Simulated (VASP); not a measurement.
# Rb (Fmmm) in VASP: a series of runs

Runs on Rb. Level: LDA. Tasks: single point.

All numbers are computed with VASP 6.6.1; they aren't measurements. Logs are shortened: lines on timing, memory, paths and dates and some standing lists are left out, and cuts for length are marked.

### Step 1. The cell of the first run

The structure is orthorhombic, space group Fmmm (No. 69). Conventional cell: a = 5.612 Å, b = 7.788 Å, c = 8.085 Å, α = 90.00°, β = 90.00°, γ = 90.00°.

### Step 2. Single point, LDA (strain +0.0375 x Voigt [0, 0, 0, 1, 0, 0])

INCAR reads:

```
ALGO     = Fast           # electronic algorithm
EDIFF    = 1E-6           # SCF threshold, eV
ENCUT    = 520            # plane-wave cutoff, eV
ISIF     = 2              # what is computed and relaxed
ISMEAR   = 0              # smearing method
LASPH    = True           # aspherical terms in the spheres
LCHARG   = True           # write CHGCAR
LELF     = True           # ELF
LREAL    = False          # projectors in reciprocal space
LVHAR    = True         
LWAVE    = False          # write WAVECAR
NBANDS   = 10             # bands
NELM     = 100            # most SCF steps
PREC     = Accurate       # precision mode
SIGMA    = 0.15           # smearing width, eV
```

KPOINTS reads:

```
k-points
0
Gamma
  12 12 12
```

POSCAR reads:

```
Rb
1.0
   -2.8060000000      2.8586125000      2.8586125000
    2.8060000000     -2.7533875000      2.7533875000
    2.8060000000      2.7533875000     -2.7533875000
Rb
1
Direct
    0.0000000000      0.0000000000      0.0000000000
```

Potentials or basis: VASP PAW LDA potentials, release 64 (Rb_sv).

Command:

```sh
cat potpaw_LDA.64/Rb_sv/POTCAR > POTCAR
mpirun -np 1 vasp_std > vasp.out
```

OUTCAR:

```text
EDIFF = 1E-6
   ENCUT = 520
   ISIF = 2
   ISMEAR = 0
   LASPH = True
   LREAL = False
   NELM = 100
   PREC = Accurate

 ion  position               nearest neighbor table
   1  0.000  0.000  0.000-

  LATTYP: Found a face centered orthorhombic cell.
 ALAT       =     5.6120000000
 B/A-ratio  =     1.3876970581
 C/A-ratio  =     1.4407300667

  Lattice vectors:

 A1 = (   0.0000000000,   5.6120000000,   0.1052250000)
 A2 = (   2.8060000000,   2.8586125000,   2.8586125000)
 A3 = (   2.8060000000,   2.7533875000,  -2.7533875000)

Analysis of symmetry for initial positions (statically):
=====================================================================
 Subroutine PRICEL returns:
 Original cell was already a primitive cell.

 Routine SETGRP: Setting up the symmetry group for a
 face centered orthorhombic supercell.

 Subroutine GETGRP returns: Found  8 space group operations
 (whereof  8 operations were pure point group operations)
 out of a pool of  8 trial point group operations.

The static configuration has the point symmetry D_2h.

Analysis of symmetry for dynamics (positions and initial velocities):
=====================================================================
 Subroutine PRICEL returns:
 Original cell was already a primitive cell.

 Routine SETGRP: Setting up the symmetry group for a
 face centered orthorhombic supercell.

 Subroutine GETGRP returns: Found  8 space group operations
 (whereof  8 operations were pure point group operations)
 out of a pool of  8 trial point group operations.

The dynamic configuration has the point symmetry D_2h.

 Subroutine INISYM returns: Found  8 space group operations
 (whereof  8 operations are pure point group operations),
 and found     1 'primitive' translations

----------------------------------------------------------------------------------------

                                     Primitive cell

  volume of cell :      88.3426

  direct lattice vectors                    reciprocal lattice vectors
    -2.806000000  2.858612500  2.858612500     0.000000000  0.174910031  0.174910031
     2.806000000 -2.753387500  2.753387500     0.178189594 -0.003342230  0.178252261
     2.806000000  2.753387500 -2.753387500     0.178189594  0.178252261 -0.003342230

  length of vectors
     4.921073750  4.799575132  4.799575132     0.247360138  0.252064615  0.252064615

  position of ions in fractional coordinates (direct lattice)
     0.000000000  0.000000000  0.000000000

  ion indices of the primitive-cell ions
   primitive index   ion index
                 1           1

----------------------------------------------------------------------------------------

 KPOINTS: k-points

Automatic generation of k-mesh.
 Grid dimensions read from file:
 generate k-points for:   12   12   12

 Generating k-lattice:

  Cartesian coordinates                     Fractional coordinates (reciprocal lattice)
     0.000000000  0.014575836  0.014575836     0.083333333  0.000000000  0.000000000
     0.014849133 -0.000278519  0.014854355    -0.000000000  0.083333333  0.000000000
     0.014849133  0.014854355 -0.000278519    -0.000000000  0.000000000  0.083333333

  Length of vectors
     0.020613345  0.021005385  0.021005385

  Shift w.r.t. Gamma in fractional coordinates (k-lattice)
     0.000000000  0.000000000  0.000000000

 Subroutine IBZKPT returns following result:
 ===========================================

 Found    280 irreducible k-points:

 Following reciprocal coordinates:
            Coordinates               Weight
  0.000000  0.000000  0.000000      1.000000
  0.083333  0.000000  0.000000      2.000000
  0.166667  0.000000  0.000000      2.000000
  0.250000  0.000000  0.000000      2.000000
  0.333333  0.000000  0.000000      2.000000
  0.416667  0.000000  0.000000      2.000000
[... 16 lines left out ...]
  0.166667  0.250000  0.000000      8.000000
  0.250000  0.250000 -0.000000      8.000000
 [... further k-points ...]
   k-points           NKPTS =    280   k-points in BZ     NKDIM =    280   number of bands    NBANDS=     10
   number of dos      NEDOS =    301   number of ions     NIONS =      1
   total plane-waves  NPLWV =  51840
   dimension x,y,z NGX =    40 NGY =   36 NGZ =   36
   dimension x,y,z NGXF=    80 NGYF=   72 NGZF=   72
   ions per type =               1
   NGX,Y,Z   is equivalent  to a cutoff of  13.51, 12.47, 12.47 a.u.
   NGXF,Y,Z  is equivalent  to a cutoff of  27.03, 24.94, 24.94 a.u.
 SYSTEM =  unknown system
   PREC   = accura    normal or accurate (medium, high low for compatibility)
   ISTART =      0    job   : 0-new  1-cont  2-samecut
   ICHARG =      2    charge: 1-file 2-atom 10-const
   ISPIN  =      1    spin polarized calculation?
   LNONCOLLINEAR =      F non collinear calculations
   LSORBIT =      F    spin-orbit coupling
   LASPH  =      T    aspherical Exc in radial PAW
   ENCUT  =  520.0 eV  38.22 Ry    6.18 a.u.   9.15  8.92  8.92*2*pi/ulx,y,z
   NELM   =    100;   NELMIN=  2; NELMDL= -5     # of ELM steps
   EDIFF  = 0.1E-05   stopping-criterion for ELM
   LREAL  =      F    real-space projection
   EDIFFG = 0.1E-04   stopping-criterion for IOM
   NSW    =      0    number of steps for IOM
   IBRION =     -1    ionic relax: 0-MD 1-quasi-New 2-CG
   NFREE  =      0    steps in history (QN), initial steepest desc. (CG)
   ISIF   =      2    stress and relaxation
   ISYM   =      2    0-nonsym 1-usesym 2-fastsym
   POTIM  = 0.5000    time-step for ionic-motion
   TEBEG  =    0.0;   TEEND  =   0.0 temperature during run
   PSTRESS=    0.0 pullay stress
   NELECT =       9.0000    total number of electrons
   NUPDOWN=      -1.0000    fix difference up-down
   EMIN   =  10.00;   EMAX   =-10.00  energy-range for DOS
   EFERMI =   0.00;   METHOD = LEGACY
   ISMEAR =     0;   SIGMA  =   0.15  broadening in eV -4-tet -1-fermi 0-gaus
   EFERMI_NEDOS =   21; number of points for ismear=-14 and -15
   IALGO  =     68    algorithm
   IMIX   =      4    mixing-type and parameters
     AMIX     =   0.40;   BMIX     =  1.00
     AMIX_MAG =   1.60;   BMIX_MAG =  1.00
  volume/ion in A,a.u.               =      88.34       596.17
  Fermi-wavevector in a.u.,A,eV,Ry     =   0.764596  1.444878  7.954070  0.584608
  Thomas-Fermi vector in A             =   1.864533
   LORBIT       =      0    0 simple, 1 ext, 2 COOP (PROOUT), +10 PAW based schemes
   GGA     = CA    functional components
   LHFCALC =     F    Hartree Fock is set to
   AEXX    =    0.0000 exact exchange contribution
   IVDW    =     0    specifies the selected vdW correction
   LEPSILON=     F    determine dielectric tensor
   LRPA    =     F    only Hartree local field effects (RPA)
 non-spin polarized calculation
 RMM-DIIS sequential band-by-band and
 Gauss-broadening in eV      SIGMA  =   0.15
  energy-cutoff  :      520.00
  volume of cell :       88.34
 maximum number of plane-waves:      2402
 NGX is ok and might be reduce to    40

 number of electron       9.0000000 magnetization

 Free energy of the ion-electron system (eV)
  ---------------------------------------------------
  ext. energy  EPLUGINS =         0.00000000
  ---------------------------------------------------
  free energy    TOTEN  =        -1.05033699 eV

  energy without entropy =       -1.03896446  energy(sigma->0) =       -1.04465073

 E-fermi :  -0.1498     XC(G=0):  -5.7535

 val. band max:       -0.1569665204   @ k =  -0.3333   0.4167   0.1667
 cond. band min:      -0.1494818295   @ k =   0.1667   0.3333   0.0000
 fundamental gap:      0.0074846909
 Fermi energy:        -0.1497635089

 k-point     1 :       0.0000    0.0000    0.0000
  band No.  band energies     occupation
      1     -28.9255      2.00000
      2     -13.0254      2.00000
      3     -13.0223      2.00000
      4     -13.0197      2.00000
      5      -2.1665      2.00000
      6       3.3729      0.00000
      7       3.4346      0.00000
      8       3.5504      0.00000
      9       4.4578      0.00000
     10       4.4848      0.00000

 k-point     2 :       0.0833    0.0000    0.0000
  band No.  band energies     occupation
      1     -28.9252      2.00000
      2     -13.0323      2.00000
      3     -13.0244      2.00000
      4     -13.0198      2.00000
      5      -2.0849      2.00000
      6       3.2744      0.00000
      7       3.2756      0.00000
      8       3.6263      0.00000
      9       4.3750      0.00000
     10       4.4448      0.00000

 k-point     3 :       0.1667    0.0000    0.0000
  band No.  band energies     occupation
      1     -28.9244      2.00000
      2     -13.0510      2.00000
      3     -13.0301      2.00000
      4     -13.0200      2.00000
      5      -1.8452      2.00000
      6       2.8130      0.00000
      7       3.0439      0.00000
      8       3.8519      0.00000
      9       4.3288      0.00000
     10       4.4336      0.00000

 k-point     4 :       0.2500    0.0000    0.0000
  band No.  band energies     occupation
      1     -28.9234      2.00000
      2     -13.0763      2.00000
      3     -13.0378      2.00000
      4     -13.0203      2.00000
      5      -1.4636      2.00000
      6       2.2205      0.00000
      7       2.7884      0.00000
      8       4.2201      0.00000
      9       4.3946      0.00000
     10       4.4752      0.00000
[... 222 lines left out ...]
 k-point    22 :       0.0833    0.2500    0.0000
  band No.  band energies     occupation
      1     -28.9223      2.00000
      2     -13.0909      2.00000
      3     -13.0475      2.00000
      4     -13.0242      2.00000
      5      -1.1443      2.00000
      6       2.0186      0.00000
      7       2.5708      0.00000
      8       4.1552      0.00000
      9       4.4007      0.00000
     10       4.6832      0.00000

 k-point    23 :       0.1667    0.2500    0.0000
  band No.  band energies     occupation
      1     -28.9215      2.00000
      2     -13.1016      2.00000
      3     -13.0569      2.00000
      4     -13.0283      2.00000
      5      -0.7261      2.00000
      6       1.7379      0.00000
      7       2.2142      0.00000
      8       4.1489      0.00000
      9       4.4242      0.00000
     10       4.9465      0.00000

 k-point    24 :       0.2500    0.2500   -0.0000
  band No.  band energies     occupation
      1     -28.9208      2.00000
      2     -13.1067      2.00000
      3     -13.0696      2.00000
      4     -13.0313      2.00000
      5      -0.2061      1.40444
      6       1.4413      0.00000
      7       1.8420      0.00000
      8       4.0639      0.00000
      9       4.3463      0.00000
     10       5.1077      0.00000

 [... further k-points ...]

------------------------ aborting loop because EDIFF is reached ----------------------------------------

  FORCE on cell =-STRESS in cart. coord.  units (eV):
  Direction    XX          YY          ZZ          XY          YZ          ZX
  --------------------------------------------------------------------------------------
  -------------------------------------------------------------------------------------
  Total       -0.1969109     -0.1983004     -0.1983004     -0.0000000     -0.0337393      0.0000000
  in kB       -3.5711661     -3.5963669     -3.5963669     -0.0000000     -0.6118948      0.0000000
  external PRESSURE =      -3.5879666 kB  Pullay stress =       0.0000000 kB

 VOLUME and BASIS-vectors are now :
 -----------------------------------------------------------------------------
  energy-cutoff  :      520.00
  volume of cell :       88.34
      direct lattice vectors                 reciprocal lattice vectors
    -2.806000000  2.858612500  2.858612500     0.000000000  0.174910031  0.174910031
     2.806000000 -2.753387500  2.753387500     0.178189594 -0.003342230  0.178252261
     2.806000000  2.753387500 -2.753387500     0.178189594  0.178252261 -0.003342230

 POSITION                                       TOTAL-FORCE (eV/Angst)
 -----------------------------------------------------------------------------------
      0.00000      0.00000      0.00000         0.000000      0.000000     -0.000000
 -----------------------------------------------------------------------------------
    total drift:                                0.000000      0.000000     -0.000000

  FREE ENERGIE OF THE ION-ELECTRON SYSTEM (eV)
  ---------------------------------------------------
  free  energy   TOTEN  =        -1.0503369937 eV

  energy  without entropy=       -1.0389644579  energy(sigma->0) =       -1.04465073
```

It took 78 s on 1 thread of Intel Xeon 6975P-C (Granite Rapids), shared host; peak memory 0.35 GiB.

Results:

| Property | Result |
| --- | --- |
| Free energy | -1.0503 eV |
| Pressure | -0.4 GPa |
| Band gap on the k mesh | zero (an odd number of electrons rules out a gap without spin polarisation) |

Stress tensor (GPa, compression positive):
```
-0.36  0.00  0.00
 0.00 -0.36 -0.06
 0.00 -0.06 -0.36
```

Levels at points of the mesh, in eV from the Fermi level:
```
           k point  band 1  band 2  band 3  band 4  band 5  band 6  band 7  band 8  band 9
(0.00, 0.00, 0.00)  -28.78  -12.88  -12.87  -12.87   -2.02    3.52    3.58    3.70    4.61
(0.50, 0.00, 0.00)  -28.77  -12.98  -12.90  -12.87    0.13    0.78    2.54    4.32    5.32
(0.00, 0.50, 0.00)  -28.77  -12.98  -12.91  -12.87    0.21    0.87    2.54    4.22    5.19
(0.00, 0.50, 0.50)  -28.77  -12.99  -12.92  -12.87    0.28    0.96    2.54    4.11    5.07
(0.50, 0.50, 0.50)  -28.77  -12.96  -12.95  -12.94    1.26    1.27    3.32    3.33    3.34
```

Caveat: the cell differs from its parent crystal (strain +0.0375 x Voigt [0, 0, 0, 1, 0, 0]).

### Step 3. Single point, LDA (strain +0.0187 x Voigt [0, 0, 0, 1, 0, 0])

INCAR reads:

```
SYSTEM = Rb
PREC     = Accurate       ! precision mode
ENCUT    = 520            ! plane-wave cutoff, eV
EDIFF    = 1E-6           ! SCF threshold, eV
ISMEAR   = 0              ! smearing method
SIGMA    = 0.15           ! smearing width, eV
LREAL    = .FALSE.        ! projectors in reciprocal space
LASPH    = .TRUE.         ! aspherical terms in the spheres
NELM     = 60             ! most SCF steps
ALGO     = Fast           ! electronic algorithm
ISIF     = 2              ! what is computed and relaxed
LWAVE    = .FALSE.        ! write WAVECAR
LCHARG   = .FALSE.        ! write CHGCAR
GGA      = CA             ! functional
NBANDS   = 10             ! bands
```

KPOINTS reads:

```
Automatic mesh
0
G
  12 12 12
  0 0 0
```

POSCAR reads:

```
Rb
1.0
   -2.8060000000      2.8322361000      2.8322361000
    2.8060000000     -2.7797639000      2.7797639000
    2.8060000000      2.7797639000     -2.7797639000
Rb
1
Direct
    0.0000000000      0.0000000000      0.0000000000
```

Potentials or basis: VASP PAW LDA potentials, release 64 (Rb_sv).

Command:

```sh
cat potpaw_LDA.64/Rb_sv/POTCAR > POTCAR
mpirun -np 1 vasp_std > vasp.out
```

It took 70 s on 1 thread of Intel Xeon 6975P-C (Granite Rapids), shared host; peak memory 0.34 GiB.

The run converged. Its results:

```yaml
Free_energy: -1.0508 eV
Pressure: -0.4 GPa
Band_gap_on_the_k_mesh: zero (an odd number of electrons rules out a gap without spin polarisation)
```

Levels at points of the mesh, in eV from the Fermi level:
| k point | band 2 | band 3 | band 4 | band 5 | band 6 | band 7 | band 8 | band 9 |
| --- | --- | --- | --- | --- | --- | --- | --- | --- |
| (0.00, 0.00, 0.00) | -12.87 | -12.87 | -12.87 | -2.02 | 3.57 | 3.60 | 3.66 | 4.61 |
| (0.50, 0.00, 0.00) | -12.98 | -12.91 | -12.87 | 0.17 | 0.82 | 2.54 | 4.27 | 5.26 |
| (0.00, 0.50, 0.00) | -12.98 | -12.91 | -12.87 | 0.21 | 0.87 | 2.54 | 4.22 | 5.19 |
| (0.00, 0.50, 0.50) | -12.98 | -12.91 | -12.87 | 0.24 | 0.91 | 2.54 | 4.16 | 5.13 |
| (0.50, 0.50, 0.50) | -12.95 | -12.95 | -12.95 | 1.27 | 1.27 | 3.32 | 3.33 | 3.33 |

Caveat: the cell differs from its parent crystal (strain +0.0187 x Voigt [0, 0, 0, 1, 0, 0]).
